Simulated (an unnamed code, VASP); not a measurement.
# Two plane-wave programs on S

File INCAR:

```
ALGO = Normal
EDIFF = 1E-7
ENCUT = 520
GGA = PS
ISIF = 2
ISMEAR = 0
LASPH = T
LCHARG = F
LREAL = F
LWAVE = F
NBANDS = 9
NELM = 100
PREC = Accurate
SIGMA = 0.15
```

KPOINTS

```
k-points
0
Gamma
  20 20 20
```

POSCAR

```
S
1.0
    0.0000000000      2.0442091026      2.0442091026
    2.0442091026      0.0000000000      2.0442091026
    2.0442091026      2.0442091026      0.0000000000
S
1
Direct
    0.0000000000      0.0000000000      0.0000000000
```

Input for the unnamed code:

```yaml
crystal:
  lattice:
    - [0.0, 2.0442091026, 2.0442091026]
    - [2.0442091026, 0.0, 2.0442091026]
    - [2.0442091026, 2.0442091026, 0.0]
  atoms:
    - { symbol: S, position: [0.0, 0.0, 0.0] }
basis:
  ecutwfc: 420
kpoints:
  mp_grid: { grid: [20, 20, 20] }
hamiltonian:
  xc: pbesol
scf:
  occupations: { method: gaussian, width: 0.15 }
output:
  forces: true
  stress: true
  eigenvalues: true
```

Change from the starting cell: strain +0.025 along x and y, +0.025 along z, atoms carried along.

Alike in both runs: task single point; functional PBEsol; k mesh 20 × 20 × 20; occupations gaussian, width 0.15 eV; no spin polarisation.

```csv
,VASP,unnamed code
version,VASP 6.6.1,unnamed code
potentials or method,"VASP PAW PBE potentials, release 64 (S)","scalar-relativistic, plane waves, PAW"
plane-wave cutoff (eV),520,420
valence electrons in the cell,6,6
```

|  | VASP | unnamed code | unnamed code less VASP |
| --- | --- | --- | --- |
| gap on the k mesh at the Fermi level (eV) | none | none | - |
| pressure (GPa) | -9.7 | -9.8 | -0.04 |

VASP's potentials were made for PBE, not for PBEsol. A gap of «none» marks a metal or a gap that the smearing closes. The functional is the same, so the differences come from potentials, cutoffs and numerics.
